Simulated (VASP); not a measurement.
# Li2H (P-6m2) in VASP: notebook, part 2 of 2

VASP 6.6.1. The steps go on from the part before.

## 3. Single point, PBE (atoms taken out, then relaxed in part)

The input, INCAR:

```
SYSTEM = Li2H
PREC = Accurate
ENCUT = 520
EDIFF = 1E-7
ISMEAR = 0
SIGMA = 0.1
LREAL = .False.
LASPH = .True.
NELM = 80
ALGO = Normal
ISIF = 2
LWAVE = .False.
LCHARG = .False.
GGA = PE
NBANDS = 10
```

The input, KPOINTS:

```
Automatic mesh
0
Gamma
  18 18 10
  0 0 0
```

The input, POSCAR:

```
Li2H
1.0
    2.7979305052      0.0000000289      0.0000000000
   -1.3989652776      2.4230788811      0.0000000000
    0.0000000000      0.0000000000      5.2104407000
Li H
2 1
Direct
    0.6666666667      0.3333333333      0.7603720000
    0.6666666667      0.3333333333      0.2396280000
    0.0000000000      0.0000000000      0.0000000000
```

Potentials or basis: VASP PAW PBE potentials, release 64 (Li_sv, H).

Run with:

```bash
$ cat potpaw_PBE.64/Li_sv/POTCAR potpaw_PBE.64/H/POTCAR > POTCAR
$ mpirun -np 1 vasp_std > vasp.out
```

OUTCAR:

```text
SYSTEM = Li2H
   PREC = Accurate
   ENCUT = 520
   EDIFF = 1E-7
   ISMEAR = 0
   LREAL = .False.
   LASPH = .True.
   NELM = 80
   ISIF = 2
   GGA = PE

 ion  position               nearest neighbor table
   1  0.667  0.333  0.760-   2 2.50
   2  0.667  0.333  0.240-   1 2.50
   3  0.000  0.000  0.000-

  LATTYP: Found a hexagonal cell.
 ALAT       =     2.7979305052
 C/A-ratio  =     1.8622480760

  Lattice vectors:

 A1 = (   2.7979305052,   0.0000000289,   0.0000000000)
 A2 = (  -1.3989652776,   2.4230788811,   0.0000000000)
 A3 = (   0.0000000000,   0.0000000000,   5.2104407000)

Analysis of symmetry for initial positions (statically):
=====================================================================
 Subroutine PRICEL returns:
 Original cell was already a primitive cell.

 Routine SETGRP: Setting up the symmetry group for a
 hexagonal supercell.

 Subroutine GETGRP returns: Found 12 space group operations
 (whereof 12 operations were pure point group operations)
 out of a pool of 24 trial point group operations.

The static configuration has the point symmetry D_3h.

Analysis of symmetry for dynamics (positions and initial velocities):
=====================================================================
 Subroutine PRICEL returns:
 Original cell was already a primitive cell.

 Routine SETGRP: Setting up the symmetry group for a
 hexagonal supercell.

 Subroutine GETGRP returns: Found 12 space group operations
 (whereof 12 operations were pure point group operations)
 out of a pool of 24 trial point group operations.

The dynamic configuration has the point symmetry D_3h.

 Subroutine INISYM returns: Found 12 space group operations
 (whereof 12 operations are pure point group operations),
 and found     1 'primitive' translations

----------------------------------------------------------------------------------------
[... 120 lines left out ...]
   GGA     = PE    functional components
   LHFCALC =     F    Hartree Fock is set to
   AEXX    =    0.0000 exact exchange contribution
   IVDW    =     0    specifies the selected vdW correction
   LEPSILON=     F    determine dielectric tensor
   LRPA    =     F    only Hartree local field effects (RPA)
 non-spin polarized calculation
 Gauss-broadening in eV      SIGMA  =   0.10
  energy-cutoff  :      520.00
  volume of cell :       35.32
 maximum number of plane-waves:       964
 NGX is ok and might be reduce to    24

 number of electron       6.9999997 magnetization

 Free energy of the ion-electron system (eV)
  ---------------------------------------------------
  ext. energy  EPLUGINS =         0.00000000
  ---------------------------------------------------
  free energy    TOTEN  =        -7.73982205 eV

  energy without entropy =       -7.73758176  energy(sigma->0) =       -7.73870190

 E-fermi :   1.9051     XC(G=0):  -7.8011

 val. band max:        1.9021174974   @ k =   0.3889   0.0000   0.3000
 cond. band min:       1.9258874659   @ k =   0.2222   0.2222   0.3000
 fundamental gap:      0.0237699685
 Fermi energy:         1.9050859685

 k-point     1 :       0.0000    0.0000    0.0000
  band No.  band energies     occupation
      1     -45.1573      2.00000
      2     -45.1183      2.00000
      3      -5.3872      2.00000
      4      -0.4007      2.00000
      5       3.4566      0.00000
      6      13.7112      0.00000
      7      14.1325      0.00000
      8      15.9307      0.00000
      9      15.9308      0.00000
     10      17.5125      0.00000
[... 287 lines left out ...]
 k-point    24 :       0.3889    0.1111    0.0000
  band No.  band energies     occupation
      1     -45.1228      2.00000
      2     -45.0875      2.00000
      3      -2.4757      2.00000
      4       3.0028      0.00000
      5       5.0286      0.00000
      6       5.1770      0.00000
      7       7.3216      0.00000
      8       9.8042      0.00000
      9      10.4166      0.00000
     10      14.0929      0.00000

 [... further k-points ...]

------------------------ aborting loop because EDIFF is reached ----------------------------------------

  FORCE on cell =-STRESS in cart. coord.  units (eV):
  Direction    XX          YY          ZZ          XY          YZ          ZX
  --------------------------------------------------------------------------------------
  -------------------------------------------------------------------------------------
  Total       -0.0351243     -0.0351243     -0.0398706     -0.0000000     -0.0000000      0.0000000
  in kB       -1.5930873     -1.5930873     -1.8083581     -0.0000000     -0.0000000      0.0000000
  external PRESSURE =      -1.6648443 kB  Pullay stress =       0.0000000 kB

 VOLUME and BASIS-vectors are now :
 -----------------------------------------------------------------------------
  energy-cutoff  :      520.00
  volume of cell :       35.32
      direct lattice vectors                 reciprocal lattice vectors
     2.797930505  0.000000029  0.000000000     0.357407016  0.206349042  0.000000000
    -1.398965278  2.423078881  0.000000000    -0.000000004  0.412698077  0.000000000
     0.000000000  0.000000000  5.210440700     0.000000000  0.000000000  0.191922345

 POSITION                                       TOTAL-FORCE (eV/Angst)
 -----------------------------------------------------------------------------------
      1.39897      0.80769      3.96187        -0.000000     -0.000000      0.002076
      1.39897      0.80769      1.24857         0.000000      0.000000     -0.002076
      0.00000      0.00000      0.00000         0.000000      0.000000      0.000000
 -----------------------------------------------------------------------------------
    total drift:                               -0.000000      0.000000      0.000000

  FREE ENERGIE OF THE ION-ELECTRON SYSTEM (eV)
  ---------------------------------------------------
  free  energy   TOTEN  =        -7.7398220499 eV

  energy  without entropy=       -7.7375817592  energy(sigma->0) =       -7.73870190
```

Run time: 34 s. Hardware: 1 thread of AMD EPYC 9R45 (Zen 5), shared host; peak memory 0.17 GiB.

Results:

```
Free energy            : -7.7398 eV
Band gap on the k mesh : zero (an odd number of electrons rules out a gap without spin polarisation)
```

Forces on the atoms (eV/Å):
```
Li   0.000  0.000  0.002
Li   0.000  0.000 -0.002
H    0.000  0.000  0.000
```

Levels at points of the mesh, in eV from the Fermi level:
```csv
k point,band 1,band 2,band 3,band 4,band 5,band 6,band 7,band 8
"(0.00, 0.00, 0.00)",-47.06,-47.02,-7.29,-2.31,1.55,11.81,12.23,14.03
"(0.50, 0.00, 0.00)",-47.03,-46.99,-4.35,0.91,3.15,3.61,4.34,9.05
"(0.00, 0.00, 0.50)",-47.05,-47.03,-7.19,-3.10,5.11,5.75,12.44,14.74
"(0.50, 0.00, 0.50)",-47.02,-47.00,-4.19,0.66,1.53,3.43,8.32,10.17
```

Caveat: the cell differs from its parent crystal (atoms taken out, then relaxed in part); the cutoff is under 1.25 times the usual one of these potentials, so pressure, stress and relaxed cells hold a basis-set (Pulay) error.

The gap in the log of VASP goes by the Fermi energy; the results here count the filled bands.